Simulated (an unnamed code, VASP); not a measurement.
## PtSe2: VASP beside the unnamed code

Contents of POSCAR:

```
PtSe2
1.0
    3.8508986511      0.0000000000      0.0000000000
   -1.9254493255      3.3349760592      0.0000000000
    0.0000000000      0.0000000000     30.0620632936
Pt Se
1 2
Direct
    0.0000000000      0.0000000000      0.2993806484
    0.3333333333      0.6666666667      0.3406830110
    0.6666666667      0.3333333333      0.2580782857
```

File INCAR.step1:

```
SYSTEM = PtSe2
  ALGO = Normal
  DIPOL = 0.5 0.5 0.299
  EDIFF = 1E-4
  ENCUT = 520
  GGA = PE
  IDIPOL = 3
  ISMEAR = 0
  LASPH = .TRUE.
  LCHARG = .FALSE.
  LDIPOL = .TRUE.
  LREAL = .FALSE.
  LWAVE = .TRUE.
  NBANDS = 18
  NELM = 80
  PREC = Accurate
  SIGMA = 0.01
```

File INCAR.step2:

```
SYSTEM = PtSe2
  ALGO = Normal
  DIPOL = 0.5 0.5 0.299
  EDIFF = 1E-7
  ENCUT = 520
  IDIPOL = 3
  ISIF = 2
  ISMEAR = 0
  ISTART = 1
  LASPH = .TRUE.
  LCHARG = .TRUE.
  LDIPOL = .TRUE.
  LELF = .TRUE.
  LMIXTAU = .TRUE.
  LREAL = .FALSE.
  LVACPOTAV = .TRUE.
  LVHAR = .TRUE.
  LWAVE = .FALSE.
  METAGGA = R2SCAN
  NBANDS = 18
  NELM = 80
  PREC = Accurate
  SIGMA = 0.01
```

Contents of KPOINTS:

```
k-points
0
G
  12 12 1
  0 0 0
```

Input for the unnamed code:

```yaml
crystal:
  lattice:
    - [3.8508986511, 0.0, 0.0]
    - [-1.9254493255, 3.3349760592, 0.0]
    - [0.0, 0.0, 30.0620632936]
  atoms:
    - { symbol: Pt, position: [0.0, 0.0, 0.2993806484] }
    - { symbol: Se, position: [0.3333333333, 0.6666666667, 0.340683011] }
    - { symbol: Se, position: [0.6666666667, 0.3333333333, 0.2580782857] }
  periodic: [true, true, false]
kpoints:
  mp_grid: { grid: [12, 12, 1] }
  band_path:
    path:
      - [0.0, 0.0, 0.0]
      - [0.5, 0.0, 0.0]
      - [0.3333333333, 0.3333333333, 0.0]
      - [0.2, 0.0, 0.0]
      - [-0.140625, 0.28125, 0.0]
      - [0.0, 0.236979, 0.0]
    npoints: 1
hamiltonian:
  xc: r2scan
scf:
  occupations: { method: fixed }
  n_extra_bands: 4
output:
  forces: true
  stress: true
  eigenvalues: true
```

Change from the starting cell: hydrostatic strain +4.0%.

Alike in both runs: task single point; functional r2SCAN; k mesh 12 × 12 × 1; no spin polarisation.

|  | VASP | unnamed code |
| --- | --- | --- |
| version | VASP 6.6.1 | unnamed code |
| potentials or method | VASP PAW PBE potentials, release 64 (Pt, Se) | plane waves, PAW |
| plane-wave cutoff (eV) | 520 | 500 |
| occupations | gaussian, width 0.01 eV | fixed |
| valence electrons in the cell | 22 | 50 |

|  | VASP | unnamed code | unnamed code less VASP |
| --- | --- | --- | --- |
| gap on the k mesh at the Fermi level (eV) | 1.35 | 1.36 | +0.012 |

VASP's potentials were made for PBE, not for r2SCAN. VASP's potentials hold 22 valence electrons a cell and the unnamed code's 50, so a difference there can come from the potentials and not from the codes.

Spin-orbit coupling is off throughout.

Cost of the runs:

|  | VASP | unnamed code |
| --- | --- | --- |
| wall time | not given | 13 s |
| run on | 1 core | 2 threads |
| processor | Intel Xeon Platinum 8559C (Emerald Rapids) | AMD EPYC 7R13 (Zen 3) |
| launch command | `mpirun -np 1 vasp_std > vasp.out` | `dft run input.yaml --threads 2 --pin off --max-ram 20275MiB --backend cpu --events-out ev --progress --plain --runs-dir out` |

Each time is that of a single run on a host shared with other jobs, which can slow it. A time includes anything else that the run computed. The unnamed code was a development build. These times show the scale of the cost.
